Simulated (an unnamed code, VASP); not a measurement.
## Rh: VASP beside the unnamed code

```
Rh
1.0
     0.00000    1.90155    1.80647
     1.90155    0.00000    1.80647
     1.90155    1.90155    0.00000
Rh
1
Direct
  0.00000 0.00000 0.00000
```

Change from the starting cell: strain +0.000 along x and y, -0.050 along z, atoms carried along.

Alike in both runs: task single point; functional r2SCAN; k mesh 22 × 22 × 22; occupations gaussian, width 0.15 eV; no spin polarisation.

|  | VASP | unnamed code |
| --- | --- | --- |
| version | VASP 6.6.1 | unnamed code |
| potentials or method | VASP PAW PBE potentials, release 64 (Rh_sv_GW) | scalar-relativistic, plane waves, PAW |
| plane-wave cutoff (eV) | 680 | 500 |
| valence electrons in the cell | 17 | 17 |

The unnamed code gave:

- gap on the k mesh at the Fermi level (eV): none
- pressure (GPa): 16.1
- traceless stress, the component that is largest in VASP (GPa): 9.12

Question: What did VASP give for the same quantities?

Answer: gap on the k mesh at the Fermi level (eV): none; pressure (GPa): 16.1; traceless stress, the component that is largest in VASP (GPa): 9.13.

VASP's potentials were made for PBE, not for r2SCAN. A gap of «none» marks a metal or a gap that the smearing closes.

Run times:

- unnamed code: 17 s of wall time on 1 thread of an Arm Neoverse V1, started by `dft run input.yaml --threads 1 --pin off --max-ram 2560MiB --backend cpu --events-out ev --progress --plain --runs-dir out`.

Each time is that of a single run on a shared host, so it is rough. A time includes anything else that the run computed. The unnamed code was a development build. These times show the scale of the cost.
